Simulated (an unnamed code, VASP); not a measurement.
## AlAs in VASP and in the unnamed code

File INCAR:

```
PREC = Accurate ; ENCUT = 450
EDIFF = 1E-7 ; ISMEAR = 0
SIGMA = 0.02 ; LREAL = False
LASPH = True ; NELM = 120
ALGO = Normal ; ISIF = 2
LWAVE = False ; LCHARG = False
GGA = PS ; IBRION = 2
NSW = 60 ; EDIFFG = -0.002
GGA_COMPAT = False ; NELMIN = 4
```

File KPOINTS:

```
regular mesh
0
Gamma
  8 8 8
```

File POSCAR:

```
AlAs
1.0
    0.0148392097      2.8507314632      2.8235180847
    2.8507314632      0.0148392097      2.8235180847
    2.8655706729      2.8655706729      0.0000000000
Al As
1 1
Direct
    0.0008687836      0.0008687836     -0.0008687836
    0.2491312164      0.2491312164      0.2508687836
```

Input for the unnamed code:

```yaml
crystal:
  lattice:
    - [0.0148392097, 2.8507314632, 2.8235180847]
    - [2.8507314632, 0.0148392097, 2.8235180847]
    - [2.8655706729, 2.8655706729, 0.0]
  atoms:
    - { symbol: Al, position: [0.0008687836, 0.0008687836, -0.0008687836] }
    - { symbol: As, position: [0.2491312164, 0.2491312164, 0.2508687836] }
basis:
  ecutwfc: 420
kpoints:
  mp_grid: { grid: [8, 8, 8] }
hamiltonian:
  xc: pbesol
  pseudopotentials: { kind: paw, paw: { folder: soft_1 } }
scf:
  occupations: { method: gaussian, width: 0.02 }
output:
  forces: true
  stress: true
  eigenvalues: true
relax:
  adjacent_minimum: "off"
  f_tol: 0.002
  max_steps: 40
```

Change from the starting cell: strained cell.

Alike in both runs: task relaxation of the atoms; functional PBEsol; k mesh 8 × 8 × 8; occupations gaussian, width 0.02 eV; no spin polarisation.

|  | VASP | unnamed code |
| --- | --- | --- |
| version | VASP 6.6.1 | unnamed code |
| potentials or method | VASP PAW PBE potentials, release 64 (Al, As), cutoff 450 eV | scalar-relativistic, plane waves, PAW |
| valence electrons in the cell | 8 | 18 |

VASP gave:

| Property | Result |
| --- | --- |
| gap on the k mesh at the Fermi level, each at its own relaxed structure (eV) | 1.27 |

Question: Estimate the unnamed code's values.

Answer: gap on the k mesh at the Fermi level, each at its own relaxed structure (eV): 1.28.

VASP's potentials were made for PBE, not for PBEsol, and the unnamed code warns of the same on its side. VASP's potentials hold 8 valence electrons a cell and the unnamed code's 18, so a difference there can come from the potentials and not from the codes. The unnamed code's warnings: stress scf threshold loose.

Run times:

- unnamed code: 3.7 s of wall time on 4 threads of an Intel Xeon Platinum 8259CL (Skylake/Cascade Lake), started by `dft run input.yaml --threads 4 --pin off --max-ram 10240MiB --backend cpu --events-out ev --progress --plain --runs-dir out`.

Each time is that of a single run on a shared host, so it is rough. The unnamed code's time covers its whole relaxation, of 2 steps. The unnamed code was a development build. These times show the scale of the cost.
